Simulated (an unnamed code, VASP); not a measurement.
OsRh: VASP beside the unnamed code

```
Os Rh
1.0
     2.69142    0.00000    0.00000
     0.00000    2.69142    0.00000
     0.00000    0.00000    3.90042
Os Rh
1 1
Direct
  0.50000 0.50000 0.50000
  0.00000 0.00000 0.00000
```

Alike in both runs: functional PBE; k mesh 20 × 20 × 14; occupations gaussian, width 0.1 eV; no spin polarisation.

The unnamed code relaxed the structure, and its values are those at the end. VASP's run is a single point on that final structure, the one shown.

|  | VASP | unnamed code |
| --- | --- | --- |
| version | VASP 6.6.1 | unnamed code |
| potentials or method | VASP PAW PBE potentials, release 64 (Os, Rh_pv) | scalar-relativistic, plane waves, PAW |
| plane-wave cutoff (eV) | 520 | 420 |
| valence electrons in the cell | 23 | 33 |

The unnamed code gave:

* gap on the k mesh at the Fermi level (eV): none
* pressure (GPa): 0.0

Q: Which values does VASP return?

A: gap on the k mesh at the Fermi level (eV): none; pressure (GPa): -0.1.

A gap of «none» marks a metal or a gap that the smearing closes. VASP's potentials hold 23 valence electrons a cell and the unnamed code's 33, so a difference there can come from the potentials and not from the codes.

Spin-orbit coupling is off throughout.

How long it took:

- unnamed code: 33 s of wall time on 1 thread of an Intel Xeon 6975P-C (Granite Rapids), started by `dft run input.yaml --threads 1 --pin off --max-ram 2560MiB --backend cpu --events-out ev --progress --plain --runs-dir out`.

Each run was timed once on a shared host, so it is rough. The unnamed code's time covers its whole relaxation, of 4 steps. The unnamed code was a development build.
